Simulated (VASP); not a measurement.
Set up this calculation in VASP 6.6.1, as the native input.

| Quantity | Value |
| --- | --- |
| Task | single point |
| Functional | PBE |
| Potentials or basis | VASP PAW PBE potentials, release 64 (Cm, As) |
| Cutoff | 500 eV |
| k mesh | 6 × 6 × 6 |
| Occupations | gaussian, width 0.05 eV |
| Spin | collinear spin |
| Starting moments | [7.5, -0.13] μB |
| Hubbard terms | Cm f U = 2.0 eV |
| Dipole correction | no |
| Further INCAR settings | ALGO = Normal; EDIFF = 1e-06; NBANDS = 22 |

The structure of CmAs lies in POSCAR:

```
CmAs
1.0
    0.0000000000      3.0095660545      3.0095660545
    3.0095660545      0.0000000000      3.0095660545
    3.0095660545      3.0095660545      0.0000000000
Cm As
1 1
Direct
    0.5000000000      0.5000000000      0.5000000000
    0.0000000000      0.0000000000      0.0000000000
```

The input as run:

INCAR

```
SYSTEM = CmAs
PREC = Accurate ; ENCUT = 500
EDIFF = 1E-6 ; ISMEAR = 0
SIGMA = 0.05 ; LREAL = .False.
LASPH = .True. ; NELM = 200
ALGO = Normal ; ISIF = 2
LWAVE = .False. ; LCHARG = .False.
ISPIN = 2 ; MAGMOM = 7.5 -0.13
LORBIT = 11 ; LMAXMIX = 6
LDAU = .True. ; LDAUTYPE = 2
LDAUL = 3 -1 ; LDAUU = 2 0
LDAUJ = 0 0 ; LDAUPRINT = 1
GGA = PE ; NBANDS = 22
GGA_COMPAT = .False.
```

KPOINTS

```
Automatic mesh
0
Gamma
  6 6 6
  0 0 0
```

Potentials or basis: VASP PAW PBE potentials, release 64 (Cm, As).

The run is started by

```bash
$ cat potpaw_PBE.64/Cm/POTCAR potpaw_PBE.64/As/POTCAR > POTCAR
$ mpirun -np 1 vasp_std > vasp.out
```

It gave:

| Quantity | Value |
| --- | --- |
| Pressure | -2.3 GPa |
| Band gap on the k mesh | zero (filled and empty bands overlap) |
| Net moment | 7.00 μB per cell |
| Site moments | Cm +6.84; As -0.10 μB |
| Valence electrons inside the program's atomic spheres | Cm 16.06; As 2.84 |

Caveat: the magnetic or orbital state may not be the lowest; spin-orbit coupling is left out, which moves the levels of the heavy elements; the U is typed as a test and isn't derived for this compound.

Wall time 2.6 min on 1 thread of Intel Xeon 8259CL (shared host), peak memory 0.23 GiB.
